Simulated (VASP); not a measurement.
Here is a VASP 6.6.1 calculation.

File POSCAR:

```
GaP
1.0
   -0.0205754225      2.7260560937      2.7466315162
    2.7260560937     -0.0205754225      2.7466315162
    2.7054806711      2.7054806711      0.0000000000
Ga P
1 1
Direct
   -0.0010095041     -0.0010095041      0.0010095041
    0.2510095041      0.2510095041      0.2489904959
```

The input INCAR.step1:

```
SYSTEM = GaP
  PREC = Accurate
  ENCUT = 500
  EDIFF = 1E-8
  ISMEAR = 0
  SIGMA = 0.01
  LREAL = .False.
  LASPH = .True.
  NELM = 60
  ALGO = Normal
  LWAVE = .True.
  LCHARG = .False.
  GGA = PS
```

Contents of INCAR.step2:

```
SYSTEM = GaP
  PREC = Accurate
  ENCUT = 500
  EDIFF = 1E-8
  ISMEAR = 0
  SIGMA = 0.01
  LREAL = .False.
  LASPH = .True.
  NELM = 1
  ALGO = Exact
  LWAVE = .True.
  LCHARG = .False.
  GGA = PS
  NBANDS = 232
  LOPTICS = .True.
  ISTART = 1
```

The input INCAR.step3:

```
SYSTEM = GaP
  PREC = Accurate
  ENCUT = 500
  EDIFF = 1E-8
  ISMEAR = 0
  SIGMA = 0.01
  LREAL = .False.
  LASPH = .True.
  ALGO = EVGW0
  LWAVE = .False.
  LCHARG = .False.
  GGA = PS
  NELMGW = 1
  NBANDS = 232
  ENCUTGW = 180.0
  NOMEGA = 96
  PRECFOCK = Fast
  ISTART = 1
  NBANDSGW = 17
  OMEGAMAX = 20
```

Contents of KPOINTS:

```
Automatic mesh
0
Gamma
  4 4 4
  0 0 0
```

Potentials or basis: VASP PAW PBE potentials, release 64 (Ga_d_GW, P_GW).

Command:

```bash
$ cat potpaw_PBE.64/Ga_d_GW/POTCAR potpaw_PBE.64/P_GW/POTCAR > POTCAR
$ cp INCAR.step1 INCAR
$ mpirun -np 1 vasp_std > vasp.out
$ cp INCAR.step2 INCAR
$ mpirun -np 1 vasp_std > vasp.out
$ cp INCAR.step3 INCAR
$ mpirun -np 1 vasp_std > vasp.out
```

**Question.** What does it give for the quasiparticle gap?

**Answer.** 2.05 eV.

**Question.** Predict the least direct quasiparticle gap.

**Answer.** 2.50 eV.

**Question.** Estimate the least direct gap of the starting levels on the mesh.

**Answer.** 1.59 eV.

Caveat: the k points lie up to 0.50 Å⁻¹ apart; bands, screening cutoff and mesh are small and nothing is extrapolated, so the quasiparticle values aren't converged.

Run time: the VASP run behind this (2 atoms in its input) took 8.1 min of wall time on one MPI rank of Intel Xeon Platinum 8259CL (Skylake/Cascade Lake). The host was shared with other jobs, which can slow a run.
